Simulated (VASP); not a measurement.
Te2Mo2Pt, 5 atoms in the cell. It takes space group P-3m1 (No. 164, trigonal). The conventional cell has a = 4.028 Å, b = 4.028 Å, c = 7.767 Å, α = 90.00°, β = 90.00°, γ = 120.00°. Within 3.7 Å of Te (site symmetry 3m) lie 3 Pt at 2.82 Å and 4 Mo at 2.82 to 2.91 Å. Mo (site symmetry 3m) has 3 Mo at 2.57 Å and 4 Te at 2.82 to 2.91 Å within 3.4 Å. Within 3.7 Å of Pt (site symmetry -3m) lie 6 Te at 2.82 Å. 

| Property | Result |
| --- | --- |
| Program | VASP 6.6.1 |
| Task | single point |
| Functional | PBE |
| Potentials or basis | VASP PAW PBE potentials, release 64 (Te, Mo_sv, Pt) |
| Cutoff | 500 eV |
| k mesh | 4 × 4 × 3 |
| Occupations | gaussian, width 0.2 eV |
| Spin | no spin polarisation |
| Dipole correction | no |
| Further INCAR settings | ALGO = Normal; EDIFF = 1e-06; NBANDS = 33 |

Potentials or basis: VASP PAW PBE potentials, release 64 (Te, Mo_sv, Pt).

Launch:

```console
$ cat potpaw_PBE.64/Te/POTCAR potpaw_PBE.64/Mo_sv/POTCAR potpaw_PBE.64/Pt/POTCAR > POTCAR
$ mpirun -np 1 vasp_std > vasp.out
```

Hardware: 1 thread of Intel Xeon 8481C (shared host).

Question: How long does it take, and how much memory?

Answer: Wall time 42 s on 1 thread of Intel Xeon 8481C, with other jobs on the host, peak memory 0.23 GiB. Counts: scf iterations 14, k points 9.
